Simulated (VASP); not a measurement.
# LaI2 in VASP: further runs

LaI2 is run at these levels: r2SCAN; tasks: single point.

All numbers are computed with VASP 6.6.1; they aren't measurements. Logs are shortened: lines on timing, memory, paths and dates and some standing lists are left out, and cuts for length are marked.

## 1. The cell of the first run

The cell holds a slab with vacuum, 3 atoms: a = 4.342 Å, b = 4.342 Å, c = 20.162 Å, α = 90.00°, β = 90.00°, γ = 120.00°.

## 2. Single point, r2SCAN

The input, POSCAR:

```
LaI2
1.0
    4.3424080172      0.0000000000      0.0000000000
   -2.1712040086      3.7606356565      0.0000000000
    0.0000000000      0.0000000000     20.1621000000
La I
1 2
Direct
    0.0000000000      0.0000000000      0.5000000000
    0.3333333333      0.6666666667      0.6032160927
    0.3333333333      0.6666666667      0.3967839073
```

The input, INCAR.step1:

```
SYSTEM = LaI2
PREC = Accurate
ENCUT = 440
ISMEAR = -1
SIGMA = 0.03
LREAL = .FALSE.
LASPH = .TRUE.
NELM = 200
LDIPOL = .TRUE.
IDIPOL = 3
DIPOL = 0.5 0.5 0.500
NBANDS = 20
GGA = PE
ALGO = Normal
EDIFF = 1E-5
LWAVE = .TRUE.
LCHARG = .FALSE.
GGA_COMPAT = .FALSE.
LMAXMIX = 6
NELMDL = -8
```

The input, INCAR.step2:

```
SYSTEM = LaI2
PREC = Accurate
ENCUT = 440
EDIFF = 1E-6
ISMEAR = -1
SIGMA = 0.03
LREAL = .FALSE.
LASPH = .TRUE.
NELM = 200
ALGO = Normal
ISIF = 2
LWAVE = .FALSE.
LCHARG = .FALSE.
LDIPOL = .TRUE.
IDIPOL = 3
DIPOL = 0.5 0.5 0.500
METAGGA = R2SCAN
LMIXTAU = .TRUE.
NBANDS = 20
ISTART = 1
GGA_COMPAT = .FALSE.
LMAXMIX = 6
```

The input, KPOINTS:

```
Automatic mesh
0
G
  9 9 1
  0 0 0
```

Potentials or basis: VASP PAW PBE potentials, release 64 (La, I).

Command:

```bash
$ cat potpaw_PBE.64/La/POTCAR potpaw_PBE.64/I/POTCAR > POTCAR
$ cp INCAR.step1 INCAR
$ mpirun -np 1 vasp_std > vasp.out
$ cp INCAR.step2 INCAR
$ mpirun -np 1 vasp_std > vasp.out
```

OUTCAR:

```text
SYSTEM = LaI2
   PREC = Accurate
   ENCUT = 440
   EDIFF = 1E-6
   ISMEAR = -1
   LREAL = .FALSE.
   LASPH = .TRUE.
   NELM = 200
   ISIF = 2
   METAGGA = R2SCAN
   ISTART = 1

 ion  position               nearest neighbor table
   1  0.000  0.000  0.500-   2 3.26   3 3.26   2 3.26   3 3.26   2 3.26   3 3.26
   2  0.333  0.667  0.603-   1 3.26   1 3.26   1 3.26
   3  0.333  0.667  0.397-   1 3.26   1 3.26   1 3.26

  LATTYP: Found a hexagonal cell.
 ALAT       =     4.3424080172
 C/A-ratio  =     4.6430689885

  Lattice vectors:

 A1 = (   4.3424080172,   0.0000000000,   0.0000000000)
 A2 = (  -2.1712040086,   3.7606356565,   0.0000000000)
 A3 = (   0.0000000000,   0.0000000000,  20.1621000000)

Analysis of symmetry for initial positions (statically):
=====================================================================
 Subroutine PRICEL returns:
 Original cell was already a primitive cell.

 Routine SETGRP: Setting up the symmetry group for a
 hexagonal supercell.

 Subroutine GETGRP returns: Found 12 space group operations
 (whereof 12 operations were pure point group operations)
 out of a pool of 24 trial point group operations.

The static configuration has the point symmetry D_3h.

Analysis of symmetry for dynamics (positions and initial velocities):
=====================================================================
 Subroutine PRICEL returns:
 Original cell was already a primitive cell.

 Routine SETGRP: Setting up the symmetry group for a
 hexagonal supercell.

 Subroutine GETGRP returns: Found 12 space group operations
 (whereof 12 operations were pure point group operations)
 out of a pool of 24 trial point group operations.

The dynamic configuration has the point symmetry D_3h.

 Subroutine INISYM returns: Found 12 space group operations
 (whereof 12 operations are pure point group operations),
 and found     1 'primitive' translations

----------------------------------------------------------------------------------------

                                     Primitive cell

  volume of cell :     329.2514

  direct lattice vectors                    reciprocal lattice vectors
     4.342408017  0.000000000  0.000000000     0.230286974  0.132956246  0.000000000
    -2.171204009  3.760635656  0.000000000     0.000000000  0.265912492  0.000000000
     0.000000000  0.000000000 20.162100000     0.000000000  0.000000000  0.049598008

  length of vectors
     4.342408017  4.342408017 20.162100000     0.265912492  0.265912492  0.049598008

  position of ions in fractional coordinates (direct lattice)
     0.000000000  0.000000000  0.500000000
     0.333333333  0.666666667  0.603216093
     0.333333333  0.666666667  0.396783907

  ion indices of the primitive-cell ions
   primitive index   ion index
                 1           1
                 2           2
                 3           3

----------------------------------------------------------------------------------------

 KPOINTS: Automatic mesh

Automatic generation of k-mesh.
 Grid dimensions read from file:
 generate k-points for:    9    9    1

 Generating k-lattice:

  Cartesian coordinates                     Fractional coordinates (reciprocal lattice)
     0.025587442  0.014772916  0.000000000     0.111111111  0.000000000  0.000000000
     0.000000000  0.029545832  0.000000000     0.000000000  0.111111111  0.000000000
     0.000000000  0.000000000  0.049598008     0.000000000  0.000000000  1.000000000

  Length of vectors
     0.029545832  0.029545832  0.049598008

  Shift w.r.t. Gamma in fractional coordinates (k-lattice)
     0.000000000  0.000000000  0.000000000

 Subroutine IBZKPT returns following result:
 ===========================================

 Found     12 irreducible k-points:

 Following reciprocal coordinates:
            Coordinates               Weight
  0.000000  0.000000  0.000000      1.000000
  0.111111  0.000000  0.000000      6.000000
  0.222222  0.000000  0.000000      6.000000
  0.333333  0.000000  0.000000      6.000000
  0.444444  0.000000  0.000000      6.000000
  0.111111  0.111111  0.000000      6.000000
  0.222222  0.111111  0.000000     12.000000
  0.333333  0.111111  0.000000     12.000000
  0.444444  0.111111  0.000000      6.000000
  0.222222  0.222222  0.000000      6.000000
  0.333333  0.222222  0.000000     12.000000
  0.333333  0.333333  0.000000      2.000000
   k-points           NKPTS =     12   k-points in BZ     NKDIM =     12   number of bands    NBANDS=     20
   number of dos      NEDOS =    301   number of ions     NIONS =      3
   total plane-waves  NPLWV = 126000
   dimension x,y,z NGX =    30 NGY =   30 NGZ =  140
   dimension x,y,z NGXF=    60 NGYF=   60 NGZF=  280
   ions per type =               1   2
   NGX,Y,Z   is equivalent  to a cutoff of  11.49, 11.49, 11.54 a.u.
   NGXF,Y,Z  is equivalent  to a cutoff of  22.97, 22.97, 23.09 a.u.
 SYSTEM =  LaI2
   PREC   = accura    normal or accurate (medium, high low for compatibility)
   ISTART =      1    job   : 0-new  1-cont  2-samecut
   ICHARG =      0    charge: 1-file 2-atom 10-const
   ISPIN  =      1    spin polarized calculation?
   LNONCOLLINEAR =      F non collinear calculations
   LSORBIT =      F    spin-orbit coupling
   LASPH  =      T    aspherical Exc in radial PAW
   ENCUT  =  440.0 eV  32.34 Ry    5.69 a.u.   7.43  7.43 34.48*2*pi/ulx,y,z
   NELM   =    200;   NELMIN=  2; NELMDL=  0     # of ELM steps
   EDIFF  = 0.1E-05   stopping-criterion for ELM
   LREAL  =      F    real-space projection
   EDIFFG = 0.1E-04   stopping-criterion for IOM
   NSW    =      0    number of steps for IOM
   IBRION =     -1    ionic relax: 0-MD 1-quasi-New 2-CG
   NFREE  =      0    steps in history (QN), initial steepest desc. (CG)
   ISIF   =      2    stress and relaxation
   ISYM   =      2    0-nonsym 1-usesym 2-fastsym
   POTIM  = 0.5000    time-step for ionic-motion
   TEBEG  =    0.0;   TEEND  =   0.0 temperature during run
   PSTRESS=    0.0 pullay stress
   NELECT =      25.0000    total number of electrons
   NUPDOWN=      -1.0000    fix difference up-down
   EMIN   =  10.00;   EMAX   =-10.00  energy-range for DOS
   EFERMI =   0.00;   METHOD = LEGACY
   ISMEAR =    -1;   SIGMA  =   0.03  broadening in eV -4-tet -1-fermi 0-gaus
   EFERMI_NEDOS =   21; number of points for ismear=-14 and -15
   IALGO  =     38    algorithm
   IMIX   =      4    mixing-type and parameters
     AMIX     =   0.40;   BMIX     =  1.00
     AMIX_MAG =   1.60;   BMIX_MAG =  1.00
  volume/ion in A,a.u.               =     109.75       740.63
  Fermi-wavevector in a.u.,A,eV,Ry     =   0.693233  1.310020  6.538571  0.480571
  Thomas-Fermi vector in A             =   1.775388
   LORBIT       =      0    0 simple, 1 ext, 2 COOP (PROOUT), +10 PAW based schemes
   METAGGA = R2SCAN    functional components
   LHFCALC =     F    Hartree Fock is set to
   AEXX    =    0.0000 exact exchange contribution
   IVDW    =     0    specifies the selected vdW correction
   LEPSILON=     F    determine dielectric tensor
   LRPA    =     F    only Hartree local field effects (RPA)
 non-spin polarized calculation
  energy-cutoff  :      440.00
  volume of cell :      329.25
 maximum number of plane-waves:      6987
 NGX is ok and might be reduce to    30
   NGX = 15   NGY = 15   NGZ = 69

 dipolmoment           0.000000      0.000000      0.000000 electrons x Angstroem

 number of electron      24.9999998 magnetization

 dipolmoment           0.000000      0.000000     -0.000000 electrons x Angstroem

 Free energy of the ion-electron system (eV)
  ---------------------------------------------------
  ext. energy  EPLUGINS =         0.00000000
  ---------------------------------------------------
  free energy    TOTEN  =       -83.58504711 eV

  energy without entropy =      -83.56919130  energy(sigma->0) =      -83.57711921

 E-fermi :  -0.3194     XC(G=0):  -3.5445

 val. band max:       -0.3529033765   @ k =   0.4444   0.1111   0.0000
 cond. band min:      -0.3100595903   @ k =   0.2222   0.2222   0.0000
 fundamental gap:      0.0428437862
 Fermi energy:        -0.3194139466

 k-point     1 :       0.0000    0.0000    0.0000
  band No.  band energies     occupation
      1     -35.2610      2.00000
      2     -18.8061      2.00000
      3     -18.3994      2.00000
      4     -18.3994      2.00000
      5     -14.9002      2.00000
      6     -14.3613      2.00000
[... 12 lines left out ...]
     19       1.1437      0.00000
     20       1.2743      0.00000

 k-point     2 :       0.1111    0.0000    0.0000
  band No.  band energies     occupation
      1     -35.2580      2.00000
      2     -18.7825      2.00000
      3     -18.4574      2.00000
      4     -18.4086      2.00000
      5     -14.8340      2.00000
      6     -14.3753      2.00000
[... 12 lines left out ...]
     19       1.1537      0.00000
     20       1.2506      0.00000

 k-point     3 :       0.2222    0.0000    0.0000
  band No.  band energies     occupation
      1     -35.2504      2.00000
      2     -18.7214      2.00000
      3     -18.5967      2.00000
      4     -18.4320      2.00000
      5     -14.6716      2.00000
      6     -14.4126      2.00000
[... 12 lines left out ...]
     19       1.1432      0.00000
     20       1.2466      0.00000

 k-point     4 :       0.3333    0.0000    0.0000
  band No.  band energies     occupation
      1     -35.2417      2.00000
      2     -18.7438      2.00000
      3     -18.6494      2.00000
      4     -18.4583      2.00000
      5     -14.4933      2.00000
      6     -14.4583      2.00000
[... 12 lines left out ...]
     19       1.1434      0.00000
     20       1.2605      0.00000

 k-point     5 :       0.4444    0.0000    0.0000
  band No.  band energies     occupation
      1     -35.2360      2.00000
      2     -18.8345      2.00000
      3     -18.6008      2.00000
      4     -18.4754      2.00000
      5     -14.4901      2.00000
      6     -14.3792      2.00000
[... 12 lines left out ...]
     19       1.1683      0.00000
     20       1.2727      0.00000

 k-point     6 :       0.1111    0.1111    0.0000
  band No.  band energies     occupation
      1     -35.2527      2.00000
      2     -18.7401      2.00000
      3     -18.5514      2.00000
      4     -18.4294      2.00000
      5     -14.7199      2.00000
      6     -14.4010      2.00000
[... 12 lines left out ...]
     19       1.1534      0.00000
     20       1.2526      0.00000

 k-point     7 :       0.2222    0.1111    0.0000
  band No.  band energies     occupation
      1     -35.2445      2.00000
      2     -18.6835      2.00000
      3     -18.6733      2.00000
      4     -18.4646      2.00000
      5     -14.5500      2.00000
      6     -14.4426      2.00000
[... 12 lines left out ...]
     19       1.1605      0.00000
     20       1.2696      0.00000

 k-point     8 :       0.3333    0.1111    0.0000
  band No.  band energies     occupation
      1     -35.2374      2.00000
      2     -18.7921      2.00000
      3     -18.6125      2.00000
      4     -18.4957      2.00000
      5     -14.4815      2.00000
      6     -14.4039      2.00000
[... 12 lines left out ...]
     19       1.1696      0.00000
     20       1.2849      0.00000

 k-point     9 :       0.4444    0.1111    0.0000
  band No.  band energies     occupation
      1     -35.2345      2.00000
      2     -18.8335      2.00000
      3     -18.5879      2.00000
      4     -18.5080      2.00000
      5     -14.4976      2.00000
      6     -14.3467      2.00000
[... 12 lines left out ...]
     19       1.1732      0.00000
     20       1.2919      0.00000

 k-point    10 :       0.2222    0.2222    0.0000
  band No.  band energies     occupation
      1     -35.2379      2.00000
      2     -18.7581      2.00000
      3     -18.6172      2.00000
      4     -18.5225      2.00000
      5     -14.4776      2.00000
      6     -14.4125      2.00000
[... 12 lines left out ...]
     19       1.1828      0.00000
     20       1.3046      0.00000

 k-point    11 :       0.3333    0.2222    0.0000
  band No.  band energies     occupation
      1     -35.2336      2.00000
      2     -18.7970      2.00000
      3     -18.5797      2.00000
      4     -18.5685      2.00000
      5     -14.5010      2.00000
      6     -14.3231      2.00000
[... 12 lines left out ...]
     19       1.1966      0.00000
     20       1.3285      0.00000

 k-point    12 :       0.3333    0.3333    0.0000
  band No.  band energies     occupation
      1     -35.2320      2.00000
      2     -18.7826      2.00000
      3     -18.6142      2.00000
      4     -18.5667      2.00000
      5     -14.5085      2.00000
      6     -14.2907      2.00000
[... 12 lines left out ...]
     19       1.2094      0.00000
     20       1.3576      0.00000

------------------------ aborting loop because EDIFF is reached ----------------------------------------

 vacuum level on the upper side and lower side of the slab       (xc-potential included)         0.070         0.070

  FORCE on cell =-STRESS in cart. coord.  units (eV):
  Direction    XX          YY          ZZ          XY          YZ          ZX
  --------------------------------------------------------------------------------------
  -------------------------------------------------------------------------------------
  Total       -0.0114333     -0.0114333     -0.0168720      0.0000000      0.0000000      0.0000000
  in kB       -0.0556360     -0.0556360     -0.0821010      0.0000000      0.0000000      0.0000000
  external PRESSURE =      -0.0644577 kB  Pullay stress =       0.0000000 kB

 VOLUME and BASIS-vectors are now :
 -----------------------------------------------------------------------------
  energy-cutoff  :      440.00
  volume of cell :      329.25
      direct lattice vectors                 reciprocal lattice vectors
     4.342408017  0.000000000  0.000000000     0.230286974  0.132956246  0.000000000
    -2.171204009  3.760635656  0.000000000     0.000000000  0.265912492  0.000000000
     0.000000000  0.000000000 20.162100000     0.000000000  0.000000000  0.049598008

 POSITION                                       TOTAL-FORCE (eV/Angst)
 -----------------------------------------------------------------------------------
      0.00000      0.00000     10.08105         0.000000     -0.000000      0.000000
     -0.00000      2.50709     12.16210        -0.000000      0.000000     -0.002921
     -0.00000      2.50709      8.00000        -0.000000     -0.000000      0.002921
 -----------------------------------------------------------------------------------
    total drift:                               -0.000000      0.000000      0.000000

  FREE ENERGIE OF THE ION-ELECTRON SYSTEM (eV)
  ---------------------------------------------------
  free  energy   TOTEN  =       -83.5850471100 eV

  energy  without entropy=      -83.5691913044  energy(sigma->0) =      -83.57711921

 vacuum level on the upper side and lower side of the slab         3.669         3.669
```

Run time: 19 min. Hardware: 1 thread of Intel Xeon 8259CL, shared host; peak memory 0.43 GiB.

Results:

* Free energy: -83.5850 eV
* Band gap on the k mesh: zero (an odd number of electrons rules out a gap without spin polarisation)

Forces on the atoms (eV/Å):
```
La   0.000  0.000  0.000
I    0.000  0.000 -0.003
I    0.000  0.000  0.003
```

Caveat: the PAW data sets were made with another functional, which shifts forces and pressure a little; spin-orbit coupling is left out, which moves the levels of the heavy elements; an odd number of electrons without spin polarisation forces a metal; a magnetic or distorted state may lie lower.

(Continued in part 2 of 2.)

The gap in the log of VASP goes by the Fermi energy; the results here count the filled bands.